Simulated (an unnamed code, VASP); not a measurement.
Cu in VASP and in the unnamed code

```
Cu
1.0
     2.55616    0.00000    0.00000
    -1.27808    2.21370    0.00000
     0.00000    0.00000    8.34842
Cu
4
Direct
  0.00000 0.00000 0.00000
  0.00000 0.00000 0.50000
  0.33333 0.66667 0.25000
  0.66667 0.33333 0.75000
```

Alike in both runs: task relaxation of cell and atoms; functional r2SCAN; k mesh 14 × 14 × 4; occupations fermi-dirac, width 0.1 eV; no spin polarisation.

|  | VASP | unnamed code |
| --- | --- | --- |
| version | VASP 6.6.1 | unnamed code |
| potentials or method | VASP PAW PBE potentials, release 64 (Cu) | plane waves (500 eV) with PAW, scalar-relativistic |
| plane-wave cutoff (eV) | 600 | 500 |
| valence electrons in the cell | 44 | 76 |

|  | VASP | unnamed code | unnamed code less VASP |
| --- | --- | --- | --- |
| relaxed volume (Å³/atom) | 11.49 | 11.45 | -0.040 |
| relaxed length of the cell vector where the two differ most in proportion (Å) | 8.272 | 8.262 | -0.0102 |

VASP's potentials were made for PBE, not for r2SCAN. VASP's potentials hold 44 valence electrons a cell and the unnamed code's 76, so a difference there can come from the potentials and not from the codes.

Time and hardware:

- unnamed code: 147 s of wall time on 1 thread of an Intel Xeon Platinum 8259CL (Skylake/Cascade Lake), started by `dft run input.yaml --threads 1 --pin off --max-ram 3584MiB --backend cpu --events-out ev --progress --plain --runs-dir out`.

Each run was timed once on a shared host, so it is rough. The unnamed code's time covers its whole relaxation, of 5 steps. The unnamed code was a development build. These times show the scale of the cost.
